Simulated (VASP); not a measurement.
# BaH4 (I4/mmm) in VASP: further runs, part 2 of 2

VASP 6.6.1. Earlier steps stand in the parts before.

### 3 Single point, PBE

The input, INCAR:

```
PREC     = Accurate       # precision mode
ENCUT    = 500            # plane-wave cutoff, eV
EDIFF    = 1E-6           # SCF threshold, eV
ISMEAR   = 0              # smearing method
SIGMA    = 0.03           # smearing width, eV
LREAL    = F              # projectors in reciprocal space
LASPH    = T              # aspherical terms in the spheres
NELM     = 120            # most SCF steps
ALGO     = Normal         # electronic algorithm
ISIF     = 2              # what is computed and relaxed
LWAVE    = F              # write WAVECAR
LCHARG   = F              # write CHGCAR
GGA      = PE             # functional
NBANDS   = 15             # bands
GGA_COMPAT= F
```

The input, KPOINTS:

```
Automatic mesh
0
Gamma
  10 10 10
```

The input, POSCAR:

```
BaH4
1.0
   -1.8441529440      1.8441529440      3.1262497788
    1.8441529440     -1.8441529440      3.1262497788
    1.8441529440      1.8441529440     -3.1262497788
Ba H
1 4
Direct
    0.0000000000      0.0000000000      0.0000000000
    0.7500000000      0.2500000000      0.5000000000
    0.2500000000      0.7500000000      0.5000000000
    0.4372866773      0.4372866773      0.0000000000
    0.5627133227      0.5627133227      0.0000000000
```

Potentials or basis: VASP PAW PBE potentials, release 64 (Ba_sv, H).

The run is started by

```console
cat potpaw_PBE.64/Ba_sv/POTCAR potpaw_PBE.64/H/POTCAR > POTCAR
mpirun -np 1 vasp_std > vasp.out
```

OUTCAR:

```text
PREC = Accurate
   ENCUT = 500
   EDIFF = 1E-6
   ISMEAR = 0
   LREAL = F
   LASPH = T
   NELM = 120
   ISIF = 2
   GGA = PE

 ion  position               nearest neighbor table
   1  0.000  0.000  0.000-   2 2.42   3 2.42   2 2.42   3 2.42   2 2.42   3 2.42   2 2.42   3 2.42
                             5 2.64   4 2.64   5 2.64   4 2.64   5 2.64   4 2.64   5 2.64   4 2.64
   2  0.750  0.250  0.500-   1 2.42   1 2.42   1 2.42   1 2.42
   3  0.250  0.750  0.500-   1 2.42   1 2.42   1 2.42   1 2.42
[... 640 lines left out ...]
  -------------------------------------------------------------------------------------
  Total        7.2235777      7.2235777      7.1586328      0.0000000      0.0000000      0.0000000
  in kB      272.1356212    272.1356212    269.6889346      0.0000000      0.0000000      0.0000000
  external PRESSURE =     271.3200590 kB  Pullay stress =       0.0000000 kB

 VOLUME and BASIS-vectors are now :
 -----------------------------------------------------------------------------
  energy-cutoff  :      500.00
  volume of cell :       42.53
      direct lattice vectors                 reciprocal lattice vectors
    -1.844152944  1.844152944  3.126249779     0.000000000  0.271127187  0.159936037
     1.844152944 -1.844152944  3.126249779     0.271127187  0.000000000  0.159936037
     1.844152944  1.844152944 -3.126249779     0.271127187  0.271127187  0.000000000

 POSITION                                       TOTAL-FORCE (eV/Angst)
 -----------------------------------------------------------------------------------
      0.00000      0.00000      0.00000        -0.000000     -0.000000     -0.000000
      0.00000      1.84415      1.56312        -0.000000     -0.000000     -0.000000
      1.84415      0.00000      1.56312        -0.000000     -0.000000     -0.000000
      0.00000      0.00000      2.73413         0.000000      0.000000      0.026676
      0.00000      0.00000      3.51836         0.000000      0.000000     -0.026676
 -----------------------------------------------------------------------------------
    total drift:                                0.000000      0.000000     -0.000000

  FREE ENERGIE OF THE ION-ELECTRON SYSTEM (eV)
  ---------------------------------------------------
  free  energy   TOTEN  =       -15.3914636343 eV

  energy  without entropy=      -15.3914636343  energy(sigma->0) =      -15.39146363
```

stdout:

```text
POSCAR found type information on POSCAR BaH
 POSCAR found :  2 types and       5 ions
 scaLAPACK will be used
 LDA part: xc-table for (Slater+PW92), standard interpolation
 POSCAR, INCAR and KPOINTS ok, starting setup
 FFT: planning ... GRIDC
 FFT: planning ... GRID_SOFT
 FFT: planning ... GRID
 WAVECAR not read
 entering main loop
```

Wall time 38 s (1 thread of Intel Xeon 8481C, shared host); peak memory 0.21 GiB.

Results:

```
Free energy            : -15.3915 eV
Pressure               : 27.1 GPa
Largest force          : 0.027 eV/Å
Band gap on the k mesh : 1.32 eV (least direct gap 1.36 eV)
```

Forces on the atoms (eV/Å):
```
Ba   0.000  0.000  0.000
H    0.000  0.000  0.000
H    0.000  0.000  0.000
H    0.000  0.000  0.027
H    0.000  0.000 -0.027
```

Stress tensor (GPa, compression positive):
```
27.21  0.00  0.00
 0.00 27.21  0.00
 0.00  0.00 26.97
```

Levels at points of the mesh, in eV from the valence-band top:
```csv
k point,band 4,band 5,band 6,band 7,band 8,band 9,band 10,band 11
"(0.00, 0.00, 0.00)",-11.04,-9.24,-1.98,-0.26,2.27,3.57,3.57,4.15
"(0.50, 0.00, 0.00)",-11.04,-6.85,-4.17,-0.05,1.32,3.12,7.16,7.25
"(0.50, 0.50, 0.00)",-11.49,-9.05,-3.82,0.00,3.68,5.42,6.71,8.28
"(0.50, 0.50, 0.50)",-11.38,-8.85,-2.82,-0.85,6.26,8.24,8.24,8.29
```

Caveat: the cell stands under pressure; spin-orbit coupling is left out, which moves the levels of the heavy elements. A k mesh can miss the band edges.

### 4 Single point, PBE

The input, INCAR:

```
PREC = Accurate ; ENCUT = 500
EDIFF = 1E-6 ; ISMEAR = 0
SIGMA = 0.03 ; LREAL = F
LASPH = T ; NELM = 120
ALGO = Normal ; ISIF = 2
LWAVE = F ; LCHARG = F
GGA = PE ; NBANDS = 15
GGA_COMPAT = F
```

KPOINTS is that of step 3.

Changes to POSCAR since step 3:

```diff
@@ -11,3 +11,3 @@
     0.2500000000      0.7500000000      0.5000000000
-    0.4372866773      0.4372866773      0.0000000000
-    0.5627133227      0.5627133227      0.0000000000
+    0.4492818801      0.4492818801      0.0000000000
+    0.5507181199      0.5507181199      0.0000000000
```

Potentials or basis: VASP PAW PBE potentials, release 64 (Ba_sv, H).

The run is started by

```console
cat potpaw_PBE.64/Ba_sv/POTCAR potpaw_PBE.64/H/POTCAR > POTCAR
mpirun -np 1 vasp_std > vasp.out
```

OUTCAR:

```text
PREC = Accurate
   ENCUT = 500
   EDIFF = 1E-6
   ISMEAR = 0
   LREAL = F
   LASPH = T
   NELM = 120
   ISIF = 2
   GGA = PE

 ion  position               nearest neighbor table
   1  0.000  0.000  0.000-   2 2.42   3 2.42   2 2.42   3 2.42   2 2.42   3 2.42   2 2.42   3 2.42
                             5 2.63   4 2.63   5 2.63   4 2.63   5 2.63   4 2.63   5 2.63   4 2.63
   2  0.750  0.250  0.500-   1 2.42   1 2.42   1 2.42   1 2.42
   3  0.250  0.750  0.500-   1 2.42   1 2.42   1 2.42   1 2.42
   4  0.449  0.449  0.000-   5 0.63   1 2.63   1 2.63   1 2.63   1 2.63   1 2.81
   5  0.551  0.551  0.000-   4 0.63   1 2.63   1 2.63   1 2.63   1 2.63   1 2.81

  LATTYP: Found a body centered tetragonal cell.
 ALAT       =     3.6883058880
 C/A-ratio  =     1.6952226164

  Lattice vectors:

 A1 = (  -1.8441529440,   1.8441529440,   3.1262497788)
 A2 = (   1.8441529440,  -1.8441529440,   3.1262497788)
 A3 = (   1.8441529440,   1.8441529440,  -3.1262497788)

Analysis of symmetry for initial positions (statically):
=====================================================================
 Subroutine PRICEL returns:
 Original cell was already a primitive cell.

 Routine SETGRP: Setting up the symmetry group for a
 body centered tetragonal supercell.

 Subroutine GETGRP returns: Found 16 space group operations
 (whereof 16 operations were pure point group operations)
 out of a pool of 16 trial point group operations.

The static configuration has the point symmetry D_4h.

Analysis of symmetry for dynamics (positions and initial velocities):
=====================================================================
 Subroutine PRICEL returns:
 Original cell was already a primitive cell.

 Routine SETGRP: Setting up the symmetry group for a
 body centered tetragonal supercell.

 Subroutine GETGRP returns: Found 16 space group operations
 (whereof 16 operations were pure point group operations)
 out of a pool of 16 trial point group operations.

The dynamic configuration has the point symmetry D_4h.

 Subroutine INISYM returns: Found 16 space group operations
 (whereof 16 operations are pure point group operations),
 and found     1 'primitive' translations

----------------------------------------------------------------------------------------

                                     Primitive cell

  volume of cell :      42.5283

  direct lattice vectors                    reciprocal lattice vectors
    -1.844152944  1.844152944  3.126249779     0.000000000  0.271127187  0.159936037
     1.844152944 -1.844152944  3.126249779     0.271127187  0.000000000  0.159936037
     1.844152944  1.844152944 -3.126249779     0.271127187  0.271127187  0.000000000

  length of vectors
     4.071269807  4.071269807  4.071269807     0.314784827  0.314784827  0.383431745

  position of ions in fractional coordinates (direct lattice)
     0.000000000  0.000000000  0.000000000
     0.750000000  0.250000000  0.500000000
     0.250000000  0.750000000  0.500000000
     0.449281880  0.449281880  0.000000000
     0.550718120  0.550718120  0.000000000

  ion indices of the primitive-cell ions
   primitive index   ion index
                 1           1
                 2           2
                 3           3
                 4           4
                 5           5

----------------------------------------------------------------------------------------

 KPOINTS: Automatic mesh

Automatic generation of k-mesh.
 Grid dimensions read from file:
[... 57 lines left out ...]
   ISTART =      0    job   : 0-new  1-cont  2-samecut
   ICHARG =      2    charge: 1-file 2-atom 10-const
   ISPIN  =      1    spin polarized calculation?
   LNONCOLLINEAR =      F non collinear calculations
   LSORBIT =      F    spin-orbit coupling
   LASPH  =      T    aspherical Exc in radial PAW
   ENCUT  =  500.0 eV  36.75 Ry    6.06 a.u.   7.42  7.42  7.42*2*pi/ulx,y,z
   NELM   =    120;   NELMIN=  2; NELMDL= -5     # of ELM steps
   EDIFF  = 0.1E-05   stopping-criterion for ELM
   LREAL  =      F    real-space projection
   EDIFFG = 0.1E-04   stopping-criterion for IOM
   NSW    =      0    number of steps for IOM
   IBRION =     -1    ionic relax: 0-MD 1-quasi-New 2-CG
   NFREE  =      0    steps in history (QN), initial steepest desc. (CG)
   ISIF   =      2    stress and relaxation
   ISYM   =      2    0-nonsym 1-usesym 2-fastsym
   POTIM  = 0.5000    time-step for ionic-motion
   TEBEG  =    0.0;   TEEND  =   0.0 temperature during run
   PSTRESS=    0.0 pullay stress
   NELECT =      14.0000    total number of electrons
   NUPDOWN=      -1.0000    fix difference up-down
   EMIN   =  10.00;   EMAX   =-10.00  energy-range for DOS
   EFERMI =   0.00;   METHOD = LEGACY
   ISMEAR =     0;   SIGMA  =   0.03  broadening in eV -4-tet -1-fermi 0-gaus
   EFERMI_NEDOS =   21; number of points for ismear=-14 and -15
   IALGO  =     38    algorithm
   IMIX   =      4    mixing-type and parameters
     AMIX     =   0.40;   BMIX     =  1.00
     AMIX_MAG =   1.60;   BMIX_MAG =  1.00
  volume/ion in A,a.u.               =       8.51        57.40
  Fermi-wavevector in a.u.,A,eV,Ry     =   1.130381  2.136111 17.385008  1.277762
  Thomas-Fermi vector in A             =   2.267078
   LORBIT       =      0    0 simple, 1 ext, 2 COOP (PROOUT), +10 PAW based schemes
   GGA     = PE    functional components
   LHFCALC =     F    Hartree Fock is set to
   AEXX    =    0.0000 exact exchange contribution
   IVDW    =     0    specifies the selected vdW correction
   LEPSILON=     F    determine dielectric tensor
   LRPA    =     F    only Hartree local field effects (RPA)
 non-spin polarized calculation
 Gauss-broadening in eV      SIGMA  =   0.03
  energy-cutoff  :      500.00
  volume of cell :       42.53
 maximum number of plane-waves:      1099
 NGX is ok and might be reduce to    30

 number of electron      13.9999996 magnetization

 Free energy of the ion-electron system (eV)
  ---------------------------------------------------
  ext. energy  EPLUGINS =         0.00000000
  ---------------------------------------------------
  free energy    TOTEN  =       -14.97939681 eV

  energy without entropy =      -14.97939681  energy(sigma->0) =      -14.97939681

 E-fermi :   3.1625     XC(G=0): -10.0970

 val. band max:        2.9297359498   @ k =   0.5000   0.5000  -0.0000
 cond. band min:       4.4188243509   @ k =   0.5000   0.0000  -0.0000
 fundamental gap:      1.4890884011
 Fermi energy:         3.1624866256

 k-point     1 :       0.0000    0.0000    0.0000
  band No.  band energies     occupation
      1     -23.6969      2.00000
      2      -8.2139      2.00000
      3      -8.1937      2.00000
      4      -8.1937      2.00000
      5      -7.0687      2.00000
      6       0.4685      2.00000
      7       2.6725      2.00000
      8       5.1190      0.00000
      9       6.4991      0.00000
     10       6.4991      0.00000
     11       8.1086      0.00000
     12       8.3333      0.00000
     13      10.0385      0.00000
     14      12.8061      0.00000
[... 401 lines left out ...]
      2     -10.1939      2.00000
      3      -9.4792      2.00000
      4      -8.7015      2.00000
      5      -6.0092      2.00000
      6      -0.0413      2.00000
      7       1.8257      2.00000
      8       6.2724      0.00000
      9       7.7566      0.00000
     10       9.3263      0.00000
     11      10.2914      0.00000
     12      13.0191      0.00000
     13      13.3588      0.00000
     14      13.9639      0.00000
     15      15.3506      0.00000

 [... further k-points ...]

------------------------ aborting loop because EDIFF is reached ----------------------------------------

  FORCE on cell =-STRESS in cart. coord.  units (eV):
  Direction    XX          YY          ZZ          XY          YZ          ZX
  --------------------------------------------------------------------------------------
  -------------------------------------------------------------------------------------
  Total        7.5164788      7.5164788     11.1022059      0.0000000      0.0000000      0.0000000
  in kB      283.1701562    283.1701562    418.2561362      0.0000000      0.0000000      0.0000000
  external PRESSURE =     328.1988162 kB  Pullay stress =       0.0000000 kB

 VOLUME and BASIS-vectors are now :
 -----------------------------------------------------------------------------
  energy-cutoff  :      500.00
  volume of cell :       42.53
      direct lattice vectors                 reciprocal lattice vectors
    -1.844152944  1.844152944  3.126249779     0.000000000  0.271127187  0.159936037
     1.844152944 -1.844152944  3.126249779     0.271127187  0.000000000  0.159936037
     1.844152944  1.844152944 -3.126249779     0.271127187  0.271127187  0.000000000

 POSITION                                       TOTAL-FORCE (eV/Angst)
 -----------------------------------------------------------------------------------
      0.00000      0.00000      0.00000         0.000000      0.000000     -0.000000
      0.00000      1.84415      1.56312         0.000000      0.000000     -0.000000
      1.84415      0.00000      1.56312         0.000000      0.000000     -0.000000
      0.00000      0.00000      2.80913         0.000000      0.000000     -6.681168
      0.00000      0.00000      3.44336        -0.000000     -0.000000      6.681168
 -----------------------------------------------------------------------------------
    total drift:                                0.000000      0.000000     -0.000000

  FREE ENERGIE OF THE ION-ELECTRON SYSTEM (eV)
  ---------------------------------------------------
  free  energy   TOTEN  =       -14.9793968059 eV

  energy  without entropy=      -14.9793968059  energy(sigma->0) =      -14.97939681
```

stdout:

```text
POSCAR found type information on POSCAR BaH
 POSCAR found :  2 types and       5 ions
 scaLAPACK will be used
 LDA part: xc-table for (Slater+PW92), standard interpolation
 POSCAR, INCAR and KPOINTS ok, starting setup
 FFT: planning ... GRIDC
 FFT: planning ... GRID_SOFT
 FFT: planning ... GRID
 WAVECAR not read
 entering main loop
```

Wall time 58 s (1 thread of Intel Xeon 8481C, shared host); peak memory 0.21 GiB.

Results:

- Free energy: -14.9794 eV
- Pressure: 32.8 GPa
- Largest force: 6.681 eV/Å
- Band gap on the k mesh: 1.49 eV (least direct gap 1.56 eV)

Forces in eV/Å, atoms in the order of the input:
```
Ba   0.000  0.000  0.000
H    0.000  0.000  0.000
H    0.000  0.000  0.000
H    0.000  0.000 -6.681
H    0.000  0.000  6.681
```

Stress tensor (GPa, compression positive):
```
28.32  0.00  0.00
 0.00 28.32  0.00
 0.00  0.00 41.83
```

Levels at points of the mesh, in eV from the valence-band top:
```tsv
k point	band 3	band 4	band 5	band 6	band 7	band 8	band 9	band 10	band 11	band 12
(0.00, 0.00, 0.00)	-11.12	-11.12	-10.00	-2.46	-0.26	2.19	3.57	3.57	5.18	5.40
(0.50, 0.00, 0.00)	-11.53	-11.12	-7.83	-4.10	-0.07	1.49	3.09	7.19	7.53	9.30
(0.50, 0.50, 0.00)	-12.21	-11.53	-9.96	-3.81	0.00	4.53	4.94	6.66	8.11	8.80
(0.50, 0.50, 0.50)	-11.47	-11.47	-9.77	-2.84	-0.74	5.62	8.21	8.27	8.27	8.47
```

Caveat: the stress differs along the axes, from 28 to 42 GPa; spin-orbit coupling is left out, which moves the levels of the heavy elements; forces of over 1 eV/Å act on the atoms, so gaps and moduli don't describe the material at rest. A k mesh can miss the band edges.

### 5 The runs side by side

| cell | gap on the mesh (eV) | pressure (GPa) | largest force (eV/Å) |
| --- | --- | --- | --- |
| as given, atomic positions A | 0.55 | 22.5 | 2.81 |
| as given, atomic positions B | 1.32 | 27.1 | 0.03 |
| as given, atomic positions C | 1.49 | 32.8 | 6.68 |

Alike in all rows: task single point; level PBE; potentials or basis VASP PAW PBE potentials, release 64 (Ba_sv, H); no spin polarisation; k mesh 10 × 10 × 10; cutoff (eV) 500; smearing gaussian 0.03 eV.

Caveats: spin-orbit coupling is left out, which moves the levels of the heavy elements; forces of over 1 eV/Å act on the atoms, so gaps and moduli don't describe the material at rest (at least some runs); the stress differs along the axes, from 19 to 24 GPa (at least some runs); the cell stands under pressure (at least some runs); the stress differs along the axes, from 28 to 42 GPa (at least some runs).

Total energies depend on the potentials used, so only differences within one code and one set of settings carry meaning.
